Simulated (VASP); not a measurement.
# ZnO (P6_3mc) in VASP: notebook

The runs below take ZnO through single point, with PBE.

Program: VASP 6.6.1. These are calculated values, not measurements. Logs are shortened: lines on timing, memory, paths and dates and some standing lists are left out, and cuts for length are marked.

### 1 The cell of the first run

The structure is hexagonal, space group P6_3mc (No. 186). The conventional cell has a = 3.227 Å, b = 3.227 Å, c = 5.171 Å, α = 90.00°, β = 90.00°, γ = 120.00°. Within 2.6 Å of Zn (site symmetry 3m) lie 4 O at 1.96 to 1.97 Å. Within 2.6 Å of O (site symmetry 3m) lie 4 Zn at 1.96 to 1.97 Å.

### 2 Single point, PBE

File INCAR:

```
SYSTEM = ZnO
ALGO = Normal
EDIFF = 1E-6
ENCUT = 1340
GGA = PE
GGA_COMPAT = .False.
ISIF = 2
ISMEAR = 0
LASPH = .True.
LCHARG = .True.
LELF = .True.
LREAL = .False.
LVHAR = .True.
LWAVE = .False.
NBANDS = 26
NELM = 120
PREC = Accurate
SIGMA = 0.01
```

File KPOINTS:

```
k-points
0
Gamma
  12 12 4
  0 0 0
```

File POSCAR:

```
ZnO
1.0
    3.2275018932      0.0000000000      0.0000000000
   -1.6137459802      2.7950936591      0.0000000000
    0.0000000000      0.0000000000      5.1707712963
Zn O
2 2
Direct
    0.3333333333      0.6666666667      0.5000000000
    0.6666666667      0.3333333333      0.0000000000
    0.6666666667      0.3333333333      0.3790100000
    0.3333333333      0.6666666667      0.8790100000
```

Potentials or basis: VASP PAW PBE potentials, release 64 (Zn, O_h).

On the command line:

```console
$ cat potpaw_PBE.64/Zn/POTCAR potpaw_PBE.64/O_h/POTCAR > POTCAR
$ mpirun -np 1 vasp_std > vasp.out
```

OUTCAR:

```text
SYSTEM = ZnO
   EDIFF = 1E-6
   ENCUT = 1340
   GGA = PE
   ISIF = 2
   ISMEAR = 0
   LASPH = .True.
   LREAL = .False.
   NELM = 120
   PREC = Accurate

 ion  position               nearest neighbor table
   1  0.333  0.667  0.500-   4 1.96   3 1.97   3 1.97   3 1.97
   2  0.667  0.333  0.000-   3 1.96   4 1.97   4 1.97   4 1.97
   3  0.667  0.333  0.379-   2 1.96   1 1.97   1 1.97   1 1.97
   4  0.333  0.667  0.879-   1 1.96   2 1.97   2 1.97   2 1.97

  LATTYP: Found a hexagonal cell.
 ALAT       =     3.2275018932
 C/A-ratio  =     1.6020970606

  Lattice vectors:

 A1 = (   3.2275018932,   0.0000000000,   0.0000000000)
 A2 = (  -1.6137459802,   2.7950936591,   0.0000000000)
 A3 = (   0.0000000000,   0.0000000000,   5.1707712963)

Analysis of symmetry for initial positions (statically):
=====================================================================
 Subroutine PRICEL returns:
 Original cell was already a primitive cell.

 Routine SETGRP: Setting up the symmetry group for a
 hexagonal supercell.

 Subroutine GETGRP returns: Found 12 space group operations
 (whereof  6 operations were pure point group operations)
 out of a pool of 24 trial point group operations.

The static configuration has the point symmetry C_3v.
 The point group associated with its full space group is C_6v.

Analysis of symmetry for dynamics (positions and initial velocities):
=====================================================================
 Subroutine PRICEL returns:
 Original cell was already a primitive cell.

 Routine SETGRP: Setting up the symmetry group for a
 hexagonal supercell.

 Subroutine GETGRP returns: Found 12 space group operations
 (whereof  6 operations were pure point group operations)
 out of a pool of 24 trial point group operations.

The dynamic configuration has the point symmetry C_3v.
 The point group associated with its full space group is C_6v.

 Subroutine INISYM returns: Found 12 space group operations
 (whereof  6 operations are pure point group operations),
 and found     1 'primitive' translations

----------------------------------------------------------------------------------------

                                     Primitive cell

  volume of cell :      46.6464

  direct lattice vectors                    reciprocal lattice vectors
     3.227501893  0.000000000  0.000000000     0.309837154  0.178884332  0.000000000
    -1.613745980  2.795093659  0.000000000     0.000000000  0.357769764  0.000000000
     0.000000000  0.000000000  5.170771296     0.000000000  0.000000000  0.193394746

  length of vectors
     3.227501893  3.227495105  5.170771296     0.357769012  0.357769764  0.193394746

  position of ions in fractional coordinates (direct lattice)
     0.333333333  0.666666667  0.500000000
     0.666666667  0.333333333  0.000000000
     0.666666667  0.333333333  0.379010000
     0.333333333  0.666666667  0.879010000

  ion indices of the primitive-cell ions
   primitive index   ion index
                 1           1
                 2           2
                 3           3
                 4           4

----------------------------------------------------------------------------------------

 KPOINTS: k-points

Automatic generation of k-mesh.
 Grid dimensions read from file:
 generate k-points for:   12   12    4

 Generating k-lattice:

  Cartesian coordinates                     Fractional coordinates (reciprocal lattice)
     0.025819763  0.014907028  0.000000000     0.083333333  0.000000000  0.000000000
     0.000000000  0.029814147  0.000000000     0.000000000  0.083333333  0.000000000
     0.000000000  0.000000000  0.048348686     0.000000000  0.000000000  0.250000000

  Length of vectors
     0.029814084  0.029814147  0.048348686

  Shift w.r.t. Gamma in fractional coordinates (k-lattice)
     0.000000000  0.000000000  0.000000000

 Subroutine IBZKPT returns following result:
 ===========================================

 Found     57 irreducible k-points:

 Following reciprocal coordinates:
            Coordinates               Weight
  0.000000  0.000000  0.000000      1.000000
  0.083333  0.000000  0.000000      6.000000
  0.166667  0.000000  0.000000      6.000000
  0.250000  0.000000  0.000000      6.000000
  0.333333  0.000000  0.000000      6.000000
  0.416667  0.000000  0.000000      6.000000
[... 16 lines left out ...]
  0.250000  0.000000  0.250000     12.000000
  0.333333  0.000000  0.250000     12.000000
 [... further k-points ...]
   k-points           NKPTS =     57   k-points in BZ     NKDIM =     57   number of bands    NBANDS=     26
   number of dos      NEDOS =    301   number of ions     NIONS =      4
   total plane-waves  NPLWV = 102400
   dimension x,y,z NGX =    40 NGY =   40 NGZ =   64
   dimension x,y,z NGXF=    80 NGYF=   80 NGZF=  128
   ions per type =               2   2
   NGX,Y,Z   is equivalent  to a cutoff of  20.60, 20.60, 20.58 a.u.
   NGXF,Y,Z  is equivalent  to a cutoff of  41.21, 41.21, 41.15 a.u.
 SYSTEM =  ZnO
   PREC   = accura    normal or accurate (medium, high low for compatibility)
   ISTART =      0    job   : 0-new  1-cont  2-samecut
   ICHARG =      2    charge: 1-file 2-atom 10-const
   ISPIN  =      1    spin polarized calculation?
   LNONCOLLINEAR =      F non collinear calculations
   LSORBIT =      F    spin-orbit coupling
   LASPH  =      T    aspherical Exc in radial PAW
   ENCUT  = 1340.0 eV  98.49 Ry    9.92 a.u.   9.63  9.63 15.43*2*pi/ulx,y,z
   NELM   =    120;   NELMIN=  2; NELMDL= -5     # of ELM steps
   EDIFF  = 0.1E-05   stopping-criterion for ELM
   LREAL  =      F    real-space projection
   EDIFFG = 0.1E-04   stopping-criterion for IOM
   NSW    =      0    number of steps for IOM
   IBRION =     -1    ionic relax: 0-MD 1-quasi-New 2-CG
   NFREE  =      0    steps in history (QN), initial steepest desc. (CG)
   ISIF   =      2    stress and relaxation
   ISYM   =      2    0-nonsym 1-usesym 2-fastsym
   POTIM  = 0.5000    time-step for ionic-motion
   TEBEG  =    0.0;   TEEND  =   0.0 temperature during run
   PSTRESS=    0.0 pullay stress
   NELECT =      36.0000    total number of electrons
   NUPDOWN=      -1.0000    fix difference up-down
   EMIN   =  10.00;   EMAX   =-10.00  energy-range for DOS
   EFERMI =   0.00;   METHOD = LEGACY
   ISMEAR =     0;   SIGMA  =   0.01  broadening in eV -4-tet -1-fermi 0-gaus
   EFERMI_NEDOS =   21; number of points for ismear=-14 and -15
   IALGO  =     38    algorithm
   IMIX   =      4    mixing-type and parameters
     AMIX     =   0.40;   BMIX     =  1.00
     AMIX_MAG =   1.60;   BMIX_MAG =  1.00
  volume/ion in A,a.u.               =      11.66        78.70
  Fermi-wavevector in a.u.,A,eV,Ry     =   1.501653  2.837713 30.680618  2.254962
  Thomas-Fermi vector in A             =   2.612996
   LORBIT       =      0    0 simple, 1 ext, 2 COOP (PROOUT), +10 PAW based schemes
   GGA     = PE    functional components
   LHFCALC =     F    Hartree Fock is set to
   AEXX    =    0.0000 exact exchange contribution
   IVDW    =     0    specifies the selected vdW correction
   LEPSILON=     F    determine dielectric tensor
   LRPA    =     F    only Hartree local field effects (RPA)
 non-spin polarized calculation
 Gauss-broadening in eV      SIGMA  =   0.01
  energy-cutoff  :     1340.00
  volume of cell :       46.65
 maximum number of plane-waves:      5231
 NGX is ok and might be reduce to    40

 number of electron      35.9999998 magnetization

 Free energy of the ion-electron system (eV)
  ---------------------------------------------------
  ext. energy  EPLUGINS =         0.00000000
  ---------------------------------------------------
  free energy    TOTEN  =       -17.79165590 eV

  energy without entropy =      -17.79165590  energy(sigma->0) =      -17.79165590

 E-fermi :   1.7846     XC(G=0): -11.0229

 val. band max:        1.7141690437   @ k =   0.0000   0.0000   0.0000
 cond. band min:       2.5362898078   @ k =   0.0000   0.0000   0.0000
 fundamental gap:      0.8221207641
 Fermi energy:         1.7846191965

 k-point     1 :       0.0000    0.0000    0.0000
  band No.  band energies     occupation
      1     -16.5381      2.00000
      2     -15.7752      2.00000
      3      -4.0737      2.00000
      4      -4.0737      2.00000
      5      -4.0712      2.00000
      6      -4.0314      2.00000
[... 18 lines left out ...]
     25      15.9816      0.00000
     26      15.9817      0.00000

 k-point     2 :       0.0833    0.0000    0.0000
  band No.  band energies     occupation
      1     -16.4983      2.00000
      2     -15.7578      2.00000
      3      -4.1256      2.00000
      4      -4.0508      2.00000
      5      -4.0147      2.00000
      6      -4.0024      2.00000
[... 18 lines left out ...]
     25      16.0790      0.00000
     26      16.0838      0.00000

 k-point     3 :       0.1667    0.0000    0.0000
  band No.  band energies     occupation
      1     -16.3863      2.00000
      2     -15.7116      2.00000
      3      -4.2390      2.00000
      4      -3.9907      2.00000
      5      -3.9681      2.00000
      6      -3.9108      2.00000
[... 18 lines left out ...]
     25      15.9639      0.00000
     26      16.1796      0.00000

 k-point     4 :       0.2500    0.0000    0.0000
  band No.  band energies     occupation
      1     -16.2237      2.00000
      2     -15.6535      2.00000
      3      -4.3539      2.00000
      4      -3.9933      2.00000
      5      -3.9170      2.00000
      6      -3.8062      2.00000
[... 18 lines left out ...]
     25      15.1720      0.00000
     26      16.0322      0.00000
[... 496 lines left out ...]
      1     -16.2904      2.00000
      2     -15.8132      2.00000
      3      -4.3176      2.00000
      4      -4.2211      2.00000
      5      -3.9676      2.00000
      6      -3.9475      2.00000
[... 18 lines left out ...]
     25      14.9563      0.00000
     26      15.7479      0.00000

 k-point    23 :       0.2500    0.0000    0.2500
  band No.  band energies     occupation
      1     -16.1406      2.00000
      2     -15.7370      2.00000
      3      -4.4241      2.00000
      4      -4.2344      2.00000
      5      -3.8838      2.00000
      6      -3.8419      2.00000
[... 18 lines left out ...]
     25      15.1795      0.00000
     26      15.7581      0.00000

 k-point    24 :       0.3333    0.0000    0.2500
  band No.  band energies     occupation
      1     -15.9779      2.00000
      2     -15.6679      2.00000
      3      -4.4833      2.00000
      4      -4.2674      2.00000
      5      -3.8099      2.00000
      6      -3.7139      2.00000
[... 18 lines left out ...]
     25      15.2657      0.00000
     26      15.7723      0.00000

 [... further k-points ...]
[... 5 lines left out ...]
  --------------------------------------------------------------------------------------
  -------------------------------------------------------------------------------------
  Total        2.4592522      2.4592435      3.0049000      0.0000044      0.0000000      0.0000000
  in kB       84.4686313     84.4683309    103.2101497      0.0001501      0.0000000      0.0000000
  external PRESSURE =      90.7157040 kB  Pullay stress =       0.0000000 kB

 VOLUME and BASIS-vectors are now :
 -----------------------------------------------------------------------------
  energy-cutoff  :     1340.00
  volume of cell :       46.65
      direct lattice vectors                 reciprocal lattice vectors
     3.227501893  0.000000000  0.000000000     0.309837154  0.178884332  0.000000000
    -1.613745980  2.795093659  0.000000000     0.000000000  0.357769764  0.000000000
     0.000000000  0.000000000  5.170771296     0.000000000  0.000000000  0.193394746

 POSITION                                       TOTAL-FORCE (eV/Angst)
 -----------------------------------------------------------------------------------
      0.00000      1.86340      2.58539        -0.000000     -0.000000     -0.081288
      1.61375      0.93170      0.00000         0.000000      0.000000     -0.081288
      1.61375      0.93170      1.95977        -0.000000     -0.000000      0.081288
      0.00000      1.86340      4.54516         0.000000     -0.000000      0.081288
 -----------------------------------------------------------------------------------
    total drift:                                0.000000     -0.000000     -0.000298

  FREE ENERGIE OF THE ION-ELECTRON SYSTEM (eV)
  ---------------------------------------------------
  free  energy   TOTEN  =       -17.7916558976 eV

  energy  without entropy=      -17.7916558976  energy(sigma->0) =      -17.79165590
```

It took 2.7 min on 1 thread of Intel Xeon Platinum 8488C (Sapphire Rapids), shared host; peak memory 0.46 GiB.

What came out:

| Quantity | Value |
| --- | --- |
| Free energy | -17.7917 eV |
| Pressure | 9.1 GPa |
| Largest force | 0.081 eV/Å |
| Band gap on the k mesh | 0.82 eV |

Forces on the atoms (eV/Å):
```
Zn   0.000  0.000 -0.081
Zn   0.000  0.000 -0.081
O    0.000  0.000  0.081
O    0.000  0.000  0.081
```

Caveat: the cell stands under pressure.

(Part 1 of 2 ends here.)
